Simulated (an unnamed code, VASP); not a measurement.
**Two plane-wave programs on AlB2As3**

```
Al B As
1.0
     3.57885    0.00000    0.00000
    -1.78943    3.09938    0.00000
     0.00000    0.00000   18.25460
Al B As
2 4 6
Cartesian
  0.0000 2.0663 18.1633
  0.0000 2.0663 6.2516
  0.0000 2.0663 12.2002
  1.7894 1.0331 3.0637
  1.7894 1.0331 9.4164
  1.7894 1.0331 14.9758
  0.0000 2.0663 2.3960
  0.0000 2.0663 8.7398
  0.0000 2.0663 14.3064
  1.7894 1.0331 5.1539
  1.7894 1.0331 11.5235
  1.7894 1.0331 17.0644
```

Alike in both runs: task relaxation of cell and atoms; functional PBE; k mesh 12 × 12 × 2; occupations gaussian, width 0.01 eV; no spin polarisation.

|  | VASP | unnamed code |
| --- | --- | --- |
| version | VASP 6.6.1 | unnamed code |
| potentials or method | VASP PAW PBE potentials, release 64 (Al, B, As) | scalar-relativistic, plane waves, PAW |
| plane-wave cutoff (eV) | 600 | 420 |
| valence electrons in the cell | 48 | 108 |

The unnamed code gave:

| Property | Result |
| --- | --- |
| gap on the k mesh at the Fermi level, each at its own relaxed structure (eV) | 0.05 |
| relaxed volume (Å³/atom) | 16.87 |
| relaxed length of the cell vector where the two differ most in proportion (Å) | 3.579 |

Task: Estimate VASP's values.

Result: gap on the k mesh at the Fermi level, each at its own relaxed structure (eV): 0.05; relaxed volume (Å³/atom): 16.93; relaxed length of the cell vector where the two differ most in proportion (Å): 3.583.

VASP's potentials hold 48 valence electrons a cell and the unnamed code's 108, so a difference there can come from the potentials and not from the codes.

Cost of the runs:

|  | VASP | unnamed code |
| --- | --- | --- |
| wall time | not given | 281 s |
| run on | 1 core | 1 thread |
| processor | Intel Xeon 8259CL | Intel Xeon Platinum 8259CL (Skylake/Cascade Lake) |
| launch command | `mpirun -np 1 vasp_std > vasp.out` | `dft run input.yaml --threads 1 --pin off --max-ram 2560MiB --backend cpu --events-out ev --progress --plain --runs-dir out` |

Each run was timed once on a host shared with other jobs, which can slow it. The unnamed code's time covers its whole relaxation, of 5 steps. The unnamed code was a development build. These times show the scale of the cost.
